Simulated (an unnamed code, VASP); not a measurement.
**Two plane-wave programs on GaPH**

```
Ga P H
1.0
     3.88110    0.00000    0.00000
    -1.94055    3.36113    0.00000
     0.00000    0.00000   17.39540
Ga P H
1 1 1
Cartesian
  0.0000 2.2408 4.3954
  1.9405 1.1204 4.0000
  -0.3234 2.8009 7.3954
```

Alike in both runs: task single point; functional PBE; dispersion D3(BJ); k mesh 9 × 9 × 1; occupations gaussian, width 0.05 eV; collinear spin.

|  | VASP | unnamed code |
| --- | --- | --- |
| version | VASP 6.6.1 | unnamed code |
| potentials or method | VASP PAW PBE potentials, release 64 (Ga_d, P, H) | scalar-relativistic, plane waves, PAW |
| plane-wave cutoff (eV) | 400 | 420 |
| valence electrons in the cell | 19 | 19 |

```tsv
	VASP	unnamed code	unnamed code less VASP
gap on the k mesh at the Fermi level (eV)	1.46	1.45	-0.010
least direct gap on the mesh (eV)	1.74	1.74	-0.004
rms of the force components (eV/Å)	0.054	0.053	-0.0015
net moment per atom (μB)	0.33	0.33	0.000
size of the moment on the site where the two differ most (μB)	0.37	0.85	+0.483
```

Site moments also hang on the region over which each program counts them. Atom by atom the forces differ by 0.002 eV/Å (rms over components). The unnamed code's warnings: stability check not made.

Time and hardware:

|  | VASP | unnamed code |
| --- | --- | --- |
| wall time | not given | 32 s |
| run on | 1 core | 1 thread |
| processor | virtual AMD Turin | Intel Xeon Platinum 8275CL (Skylake/Cascade Lake) |
| launch command | `mpirun -np 1 vasp_std > vasp.out` | `dft run input.yaml --threads 1 --pin off --max-ram 3072MiB --backend cpu --events-out ev --progress --plain --runs-dir out` |

Each time is that of a single run on a host shared with other jobs, which can slow it. A run may also have computed things that aren't shown. The unnamed code was a development build. These times show the scale of the cost.
